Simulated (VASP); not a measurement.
# CdS (P6_3mc) in VASP: further runs, part 2 of 2

VASP 6.6.1. Earlier steps stand in the parts before.

## 4. Single point, r2SCAN (strained cell)

POSCAR

```
CdS
1.0
    4.1448258639      0.0000000000      0.0000000000
   -2.0724129320      3.5895244924      0.0000000000
    0.0000000000      0.0000000000      6.8687670528
Cd S
2 2
Direct
    0.3333333333      0.6666666667      0.0022399771
    0.6666666667      0.3333333333      0.5022399771
    0.3333333333      0.6666666667      0.3747600229
    0.6666666667      0.3333333333      0.8747600229
```

INCAR.step1

```
ALGO = Normal
EDIFF = 1E-5
ENCUT = 550
GGA = PE
GGA_COMPAT = F
ISMEAR = 0
LASPH = T
LCHARG = F
LREAL = F
LWAVE = T
NBANDS = 26
NELM = 120
PREC = Accurate
SIGMA = 0.02
```

INCAR.step2

```
ALGO = Normal
EDIFF = 1E-6
ENCUT = 550
GGA_COMPAT = F
ISIF = 2
ISMEAR = 0
ISTART = 1
LASPH = T
LCHARG = T
LELF = T
LMIXTAU = T
LREAL = F
LVHAR = T
LWAVE = F
METAGGA = R2SCAN
NBANDS = 26
NELM = 120
PREC = Accurate
SIGMA = 0.02
```

KPOINTS

```
k-points
0
Gamma
  6 6 4
```

Started as:

```
> cat potpaw_PBE.64/Cd/POTCAR potpaw_PBE.64/S/POTCAR > POTCAR
> cp INCAR.step1 INCAR
> mpirun -np 1 vasp_std > vasp.out
> cp INCAR.step2 INCAR
> mpirun -np 1 vasp_std > vasp.out
```

Run time: 5.9 min. Hardware: 1 thread of Intel Xeon 8259CL, shared host; peak memory 0.26 GiB.

Results (log left out):

```yaml
Free_energy: -59.3774 eV
Pressure: -0.1 GPa
Largest_force: 0.004 eV/Å
Band_gap_on_the_k_mesh: 1.57 eV
```

Forces in eV/Å, atoms in the order of the input:
```
Cd   0.000  0.000  0.004
Cd   0.000  0.000  0.004
S    0.000  0.000 -0.004
S    0.000  0.000 -0.004
```

Stress tensor (GPa, compression positive):
```
 0.26  0.00  0.00
 0.00  0.26  0.00
 0.00  0.00 -0.74
```

Levels at points of the mesh, in eV from the valence-band top:
| k point | band 16 | band 17 | band 18 | band 19 | band 20 | band 21 |
| --- | --- | --- | --- | --- | --- | --- |
| (0.00, 0.00, 0.00) | -0.11 | 0.00 | 0.00 | 1.57 | 3.33 | 7.06 |
| (0.50, 0.00, 0.00) | -1.80 | -1.31 | -0.73 | 4.08 | 4.32 | 5.32 |
| (0.00, 0.00, 0.50) | -0.37 | -0.37 | -0.37 | 3.27 | 3.27 | 6.54 |
| (0.50, 0.00, 0.50) | -1.38 | -1.30 | -1.30 | 3.80 | 3.80 | 5.77 |

Caveat: the cell differs from its parent crystal (strained cell); the PAW data sets were made with another functional, which shifts forces and pressure a little.

## 5. Single point, r2SCAN

This run uses another cell than the first one, of 25.55 Å³/atom.

POSCAR is that of step 4.

INCAR.step1

```
SYSTEM = CdS
  ALGO = Normal
  EDIFF = 1E-5
  ENCUT = 550
  GGA = PE
  GGA_COMPAT = .False.
  ISMEAR = 0
  LASPH = .True.
  LCHARG = .False.
  LREAL = .False.
  LWAVE = .True.
  NBANDS = 26
  NELM = 120
  PREC = Accurate
  SIGMA = 0.01
```

INCAR.step2

```
SYSTEM = CdS
  ALGO = Normal
  EDIFF = 1E-6
  ENCUT = 550
  GGA_COMPAT = .False.
  ISIF = 2
  ISMEAR = 0
  ISTART = 1
  LASPH = .True.
  LCHARG = .False.
  LMIXTAU = .True.
  LREAL = .False.
  LWAVE = .False.
  METAGGA = R2SCAN
  NBANDS = 26
  NELM = 120
  PREC = Accurate
  SIGMA = 0.01
```

KPOINTS

```
k-points
0
Gamma
  6 6 4
  0 0 0
```

Started as:

```
> cat potpaw_PBE.64/Cd/POTCAR potpaw_PBE.64/S/POTCAR > POTCAR
> cp INCAR.step1 INCAR
> mpirun -np 1 vasp_std > vasp.out
> cp INCAR.step2 INCAR
> mpirun -np 1 vasp_std > vasp.out
```

Run time: 4.7 min. Hardware: 1 thread of Intel Xeon 8259CL, shared host; peak memory 0.26 GiB.

It converged, with:

```yaml
Free_energy: -59.3774 eV
Pressure: -0.1 GPa
Largest_force: 0.004 eV/Å
Band_gap_on_the_k_mesh: 1.57 eV
```

Forces in eV/Å, atoms in the order of the input:
```
Cd   0.000  0.000  0.004
Cd   0.000  0.000  0.004
S    0.000  0.000 -0.004
S    0.000  0.000 -0.004
```

Stress tensor (GPa, compression positive):
```
 0.26  0.00  0.00
 0.00  0.26  0.00
 0.00  0.00 -0.74
```

Levels at points of the mesh, in eV from the valence-band top:
| k point | band 15 | band 16 | band 17 | band 18 | band 19 | band 20 | band 21 | band 22 |
| --- | --- | --- | --- | --- | --- | --- | --- | --- |
| (0.00, 0.00, 0.00) | -0.71 | -0.11 | 0.00 | 0.00 | 1.57 | 3.33 | 7.06 | 7.06 |
| (0.50, 0.00, 0.00) | -2.62 | -1.80 | -1.31 | -0.73 | 4.08 | 4.32 | 5.32 | 6.68 |
| (0.00, 0.00, 0.50) | -0.37 | -0.37 | -0.37 | -0.37 | 3.27 | 3.27 | 6.54 | 6.54 |
| (0.50, 0.00, 0.50) | -1.38 | -1.38 | -1.30 | -1.30 | 3.80 | 3.80 | 5.77 | 5.77 |

Caveat: the PAW data sets were made with another functional, which shifts forces and pressure a little.

## 6. Single point, r2SCAN

This run uses another cell than the first one, of 25.55 Å³/atom.

POSCAR is that of step 5.

INCAR.step1

```
ALGO = Normal
EDIFF = 1E-5
ENCUT = 550
GGA = PE
GGA_COMPAT = False
ISMEAR = 0
LASPH = True
LCHARG = False
LREAL = False
LWAVE = True
NBANDS = 26
NELM = 120
PREC = Accurate
SIGMA = 0.01
```

INCAR.step2

```
ALGO = Normal
EDIFF = 1E-6
ENCUT = 550
GGA_COMPAT = False
ISIF = 2
ISMEAR = 0
ISTART = 1
LASPH = True
LCHARG = False
LMIXTAU = True
LREAL = False
LWAVE = False
METAGGA = R2SCAN
NBANDS = 26
NELM = 120
PREC = Accurate
SIGMA = 0.01
```

KPOINTS

```
k-points
0
Gamma
  6 6 4
```

Potentials or basis: VASP PAW PBE potentials, release 64 (Cd, S).

Started as:

```
> cat potpaw_PBE.64/Cd/POTCAR potpaw_PBE.64/S/POTCAR > POTCAR
> cp INCAR.step1 INCAR
> mpirun -np 1 vasp_std > vasp.out
> cp INCAR.step2 INCAR
> mpirun -np 1 vasp_std > vasp.out
```

It took 5.2 min on 1 thread of Intel Xeon 8259CL, shared host; peak memory 0.26 GiB.

Results (log left out):

```
Free energy            : -59.3774 eV
Pressure               : -0.1 GPa
Largest force          : 0.004 eV/Å
Band gap on the k mesh : 1.57 eV
```

Forces in eV/Å, atoms in the order of the input:
```
Cd   0.000  0.000  0.004
Cd   0.000  0.000  0.004
S    0.000  0.000 -0.004
S    0.000  0.000 -0.004
```

Stress tensor (GPa, compression positive):
```
 0.26  0.00  0.00
 0.00  0.26  0.00
 0.00  0.00 -0.74
```

Levels at points of the mesh, in eV from the valence-band top:
| k point | band 14 | band 15 | band 16 | band 17 | band 18 | band 19 | band 20 | band 21 | band 22 | band 23 |
| --- | --- | --- | --- | --- | --- | --- | --- | --- | --- | --- |
| (0.00, 0.00, 0.00) | -0.71 | -0.71 | -0.11 | 0.00 | 0.00 | 1.57 | 3.33 | 7.06 | 7.06 | 7.12 |
| (0.50, 0.00, 0.00) | -3.46 | -2.62 | -1.80 | -1.31 | -0.73 | 4.08 | 4.32 | 5.32 | 6.68 | 7.45 |
| (0.00, 0.00, 0.50) | -2.49 | -0.37 | -0.37 | -0.37 | -0.37 | 3.27 | 3.27 | 6.54 | 6.54 | 7.40 |
| (0.50, 0.00, 0.50) | -4.05 | -1.38 | -1.38 | -1.30 | -1.30 | 3.80 | 3.80 | 5.77 | 5.77 | 8.29 |

Caveat: the PAW data sets were made with another functional, which shifts forces and pressure a little.

## 7. Summary

| cell | smearing | gap on the mesh (eV) | pressure (GPa) |
| --- | --- | --- | --- |
| a = 4.149, b = 4.149, c = 6.869 Å, angles 90.0, 90.0, 120.0°, 4 atoms, atomic positions A | gaussian 0.02 eV | 1.57 | -0.2 |
| a = 4.145, b = 4.145, c = 6.869 Å, angles 90.0, 90.0, 120.0°, 4 atoms, atomic positions B | gaussian 0.02 eV | 1.57 | -0.1 |
| a = 4.145, b = 4.145, c = 6.869 Å, angles 90.0, 90.0, 120.0°, 4 atoms, atomic positions B | gaussian 0.01 eV | 1.57 | -0.1 |

Alike in all rows: task single point; level r2SCAN; potentials or basis VASP PAW PBE potentials, release 64 (Cd, S); no spin polarisation; k mesh 6 × 6 × 4; cutoff (eV) 550.

Caveats: the PAW data sets were made with another functional, which shifts forces and pressure a little.

Absolute energies hang on the potentials; compare differences alone.
